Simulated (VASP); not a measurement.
Hf3SnTe8: single point with PBE

The system is Hf3SnTe8.

```
Hf Sn Te
1.0
     4.02293    0.00000    0.00000
    -2.01147    3.48396    0.00000
     0.00000    0.00000   28.98444
Hf Sn Te
3 1 8
Direct
  0.00000 0.00000 0.25191
  0.00000 0.00000 0.50000
  0.00000 0.00000 0.74809
  0.00000 0.00000 0.00000
  0.33333 0.66667 0.06291
  0.33333 0.66667 0.31234
  0.33333 0.66667 0.56039
  0.33333 0.66667 0.80846
  0.66667 0.33333 0.19154
  0.66667 0.33333 0.43961
  0.66667 0.33333 0.68766
  0.66667 0.33333 0.93709
```

```json
{
  "Program": "VASP 6.6.1",
  "Task": "single point",
  "Functional": "PBE",
  "Potentials or basis": "VASP PAW PBE potentials, release 64 (Hf_pv, Sn_d, Te)",
  "Cutoff": "520 eV",
  "k mesh": "12 × 12 × 2",
  "Occupations": "gaussian, width 0.1 eV",
  "Spin": "no spin polarisation"
}
```

```
Pressure               : -0.1 GPa
Largest force          : 0.024 eV/Å
Band gap on the k mesh : zero (bands 46 and 47 overlap by 0.54 eV)
```

Forces in eV/Å, atoms in the order of the input:
```
Hf   0.000  0.000  0.000
Hf   0.000  0.000  0.000
Hf   0.000  0.000  0.000
Sn   0.000  0.000  0.000
Te   0.000  0.000  0.015
Te   0.000  0.000 -0.024
Te   0.000  0.000 -0.023
Te   0.000  0.000 -0.023
Te   0.000  0.000  0.023
Te   0.000  0.000  0.023
Te   0.000  0.000  0.024
Te   0.000  0.000 -0.015
```

Levels at points of the mesh, in eV from the Fermi level:
```csv
k point,band 42,band 43,band 44,band 45,band 46,band 47,band 48,band 49,band 50,band 51
"(0.00, 0.00, 0.00)",0.17,0.22,0.22,0.24,0.24,0.81,0.85,0.85,0.87,0.87
"(0.50, 0.00, 0.00)",-1.41,-1.22,-1.15,-1.09,-0.50,-0.29,0.04,0.07,0.15,2.24
"(0.00, 0.00, 0.50)",0.17,0.22,0.22,0.25,0.25,0.85,0.85,0.87,0.87,0.87
"(0.50, 0.00, 0.50)",-1.39,-1.22,-1.14,-1.09,-0.50,-0.28,0.00,0.11,0.14,2.24
```

It took 47 min on 1 thread of AMD EPYC (Zen 3), with other jobs on the host, peak memory 0.96 GiB.

Caveat: spin-orbit coupling is left out, which moves the levels of the heavy elements; this functional lacks dispersion, which binds layers or chains, so the pressure and a relaxed spacing across them are unreliable.
